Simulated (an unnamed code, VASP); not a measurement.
## Two plane-wave programs on Cd

INCAR

```
SYSTEM = Cd
PREC     = Accurate       ! precision mode
ENCUT    = 500            ! plane-wave cutoff, eV
EDIFF    = 1E-6           ! SCF threshold, eV
ISMEAR   = 0              ! smearing method
SIGMA    = 0.15           ! smearing width, eV
LREAL    = .False.        ! projectors in reciprocal space
LASPH    = .True.         ! aspherical terms in the spheres
NELM     = 120            ! most SCF steps
ALGO     = Normal         ! electronic algorithm
ISIF     = 2              ! what is computed and relaxed
LWAVE    = .False.        ! write WAVECAR
LCHARG   = .False.        ! write CHGCAR
GGA      = PE             ! functional
NBANDS   = 19             ! bands
GGA_COMPAT= .False.
```

File KPOINTS:

```
Automatic mesh
0
Gamma
  18 18 8
  0 0 0
```

POSCAR

```
Cd
1.0
    3.0533443208      0.0000000000      0.0000000000
   -1.5266721604      2.6442737483      0.0000000000
    0.0000000000      0.0000000000      5.3367675000
Cd
2
Direct
    0.3333333333      0.6666666667      0.2500000000
    0.6666666667      0.3333333333      0.7500000000
```

Input for the unnamed code:

```yaml
crystal:
  lattice:
    - [3.0533443208, 0.0, 0.0]
    - [-1.5266721604, 2.6442737483, 0.0]
    - [0.0, 0.0, 5.3367675]
  atoms:
    - { symbol: Cd, position: [0.3333333333, 0.6666666667, 0.25] }
    - { symbol: Cd, position: [0.6666666667, 0.3333333333, 0.75] }
basis:
  ecutwfc: 420
kpoints:
  mp_grid: { grid: [18, 18, 8] }
hamiltonian:
  xc: pbe
scf:
  occupations: { method: gaussian, width: 0.15 }
output:
  forces: true
  stress: true
  eigenvalues: true
```

Change from the starting cell: strain +0.025 along x and y, -0.050 along z, atoms carried along.

Alike in both runs: task single point; functional PBE; k mesh 18 × 18 × 8; occupations gaussian, width 0.15 eV; no spin polarisation.

|  | VASP | unnamed code |
| --- | --- | --- |
| version | VASP 6.6.1 | unnamed code |
| potentials or method | VASP PAW PBE potentials, release 64 (Cd) | scalar-relativistic, plane waves, PAW |
| plane-wave cutoff (eV) | 500 | 420 |
| valence electrons in the cell | 24 | 40 |

The unnamed code gave:

| Item | Value |
| --- | --- |
| gap on the k mesh at the Fermi level (eV) | none |
| pressure (GPa) | 2.4 |
| traceless stress, the component that is largest in VASP (GPa) | 0.91 |

Which values does VASP return?

gap on the k mesh at the Fermi level (eV): none; pressure (GPa): 2.7; traceless stress, the component that is largest in VASP (GPa): 0.84.

A gap of «none» marks a metal or a gap that the smearing closes. VASP's potentials hold 24 valence electrons a cell and the unnamed code's 40, so a difference there can come from the potentials and not from the codes.

Run times:

|  | unnamed code | VASP |
| --- | --- | --- |
| wall time | 7.9 s | not given |
| run on | 1 thread | 1 core |
| processor | Arm Neoverse V2 | Intel Xeon Platinum 8488C (Sapphire Rapids) |
| launch command | `dft run input.yaml --threads 1 --pin off --max-ram 2560MiB --backend cpu --events-out ev --progress --plain --runs-dir out` | `mpirun -np 1 vasp_std > vasp.out` |

Each time is that of a single run on a shared host, so it is rough. A time includes anything else that the run computed. The unnamed code was a development build. These times show the scale of the cost.
